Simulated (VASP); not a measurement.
A run of VASP 6.6.1:

Contents of POSCAR:

```
MgS
1.0
    0.0000000000      2.8244326891      2.8244326891
    2.8244326891      0.0000000000      2.8244326891
    2.8244326891      2.8244326891      0.0000000000
Mg S
1 1
Direct
    0.0000000000      0.0000000000      0.0000000000
    0.2500000000      0.2500000000      0.2500000000
```

File INCAR.step1:

```
PREC = Accurate ; ENCUT = 660
ISMEAR = 0 ; SIGMA = 0.02
LREAL = F ; LASPH = T
NELM = 120 ; NBANDS = 11
GGA = PE ; ALGO = Normal
EDIFF = 1E-5 ; LWAVE = T
LCHARG = F ; GGA_COMPAT = F
```

File INCAR.step2:

```
PREC = Accurate ; ENCUT = 660
EDIFF = 1E-6 ; ISMEAR = 0
SIGMA = 0.02 ; LREAL = F
LASPH = T ; NELM = 120
ALGO = Normal ; ISIF = 2
LWAVE = F ; LCHARG = F
METAGGA = R2SCAN ; LMIXTAU = T
LUSE_VDW = T ; IVDW_NL = 2
BPARAM = 11.95 ; CPARAM = 0.0093
NBANDS = 11 ; ISTART = 1
GGA_COMPAT = F
```

The input KPOINTS:

```
regular mesh
0
Gamma
  8 8 8
```

Potentials or basis: VASP PAW PBE potentials, release 64 (Mg, S).

The run is started by

```sh
$ cat potpaw_PBE.64/Mg/POTCAR potpaw_PBE.64/S/POTCAR > POTCAR
$ cp INCAR.step1 INCAR
$ mpirun -np 1 vasp_std > vasp.out
$ cp INCAR.step2 INCAR
$ mpirun -np 1 vasp_std > vasp.out
```

Hardware: 1 thread of Intel(R) Xeon(R) Processor (Emerald Rapids), on a shared host.

**Question.** Estimate the wall time of this run.

**Answer.** Run time: 3.2 min on 1 thread of Intel(R) Xeon(R) Processor (Emerald Rapids) (shared host), peak memory 0.39 GiB. Counts: k points 29.
